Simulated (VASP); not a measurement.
Y3Nb:

```
Y Nb
1.0
     4.54410    0.00000    0.00000
     0.00000    4.54410    0.00000
     0.00000    0.00000    4.54410
Y Nb
3 1
Direct
  0.00000 0.50000 0.50000
  0.50000 0.00000 0.50000
  0.50000 0.50000 0.00000
  0.00000 0.00000 0.00000
```

```yaml
Program: VASP 6.6.1
Task: relaxation of cell and atoms
Functional: PBE
Potentials_or_basis: VASP PAW PBE potentials, release 64 (Y_sv, Nb_sv)
Cutoff: 600 eV
k_mesh: 4 × 4 × 4
Occupations: gaussian, width 0.1 eV
Spin: no spin polarisation
```

At the start: pressure 11.0 GPa; volume 23.46 Å³/atom.

**Question.** How do energy, volume and symmetry change on relaxing?

**Answer.** Over 3 steps the energy falls by 116.5 meV/atom and the volume is 27.27 Å³/atom (+16.2 %); space group Pm-3m (No. 221, to 0.1 Å) before and after.

Step by step:
| step | energy change (eV) | largest force (eV/Å) | pressure (GPa) | volume (Å³) |
| --- | --- | --- | --- | --- |
| 1 | 0.0000 | 0.0000 | 11.05 | 93.83 |
| 2 | -0.3680 | 0.0000 | -3.64 | 117.55 |
| 3 | -0.4662 | 0.0000 | 0.09 | 109.07 |

Final structure:
```
Y Nb
1.0
     4.77794    0.00000    0.00000
     0.00000    4.77794    0.00000
     0.00000    0.00000    4.77794
Y Nb
3 1
Direct
  0.00000 0.50000 0.50000
  0.50000 0.00000 0.50000
  0.50000 0.50000 0.00000
  0.00000 0.00000 0.00000
```

Caveat: the volume moved by over 15 % at a fixed basis, so the end points are rough.

Time and hardware: the PBE cell relaxation behind this (4 atoms in its input) took 15 min of wall time on one MPI rank of Intel Xeon 8259CL. Command: `mpirun -np 1 vasp_std > vasp.out`. The host was shared with other jobs.
